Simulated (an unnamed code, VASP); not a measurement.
## Two plane-wave programs on Mo3As

```
Mo As
1.0
     5.46426    0.00000    0.00000
    -2.73213    4.73219    0.00000
     0.00000    0.00000    4.75240
Mo As
6 2
Direct
  0.83358 0.66717 0.25000
  0.16642 0.83358 0.75000
  0.66717 0.83358 0.75000
  0.33283 0.16642 0.25000
  0.83358 0.16642 0.25000
  0.16642 0.33283 0.75000
  0.33333 0.66667 0.25000
  0.66667 0.33333 0.75000
```

Change from the starting cell: species swapped into the MoRh3 type (P6_3/mmc, No. 194).

Alike in both runs: functional PBE; k mesh 3 × 3 × 4; occupations gaussian, width 0.1 eV; no spin polarisation.

The unnamed code relaxed the structure, and its values are those at the end. VASP's run is a single point on that final structure, the one shown.

|  | VASP | unnamed code |
| --- | --- | --- |
| version | VASP 6.6.1 | unnamed code |
| potentials or method | VASP PAW PBE potentials, release 64 (Mo_sv, As) | scalar-relativistic, plane waves, PAW |
| plane-wave cutoff (eV) | 520 | 420 |
| valence electrons in the cell | 94 | 114 |

```csv
,VASP,unnamed code,unnamed code less VASP
gap on the k mesh at the Fermi level (eV),none,none,-
pressure (GPa),0.5,0.0,-0.49
```

A gap of «none» marks a metal or a gap that the smearing closes. VASP's potentials hold 94 valence electrons a cell and the unnamed code's 114, so a difference there can come from the potentials and not from the codes.

The k mesh is coarse, so the values compare programs but aren't converged.

Cost of the runs:

- unnamed code: 44 s of wall time on 1 thread of an Arm Neoverse V1, started by `dft run input.yaml --threads 1 --pin off --max-ram 2560MiB --backend cpu --events-out ev --progress --plain --runs-dir out`.

Each time is that of a single run on a shared host, so it is rough. The unnamed code's time covers its whole relaxation, of 7 steps. The unnamed code was a development build. These times show the scale of the cost.
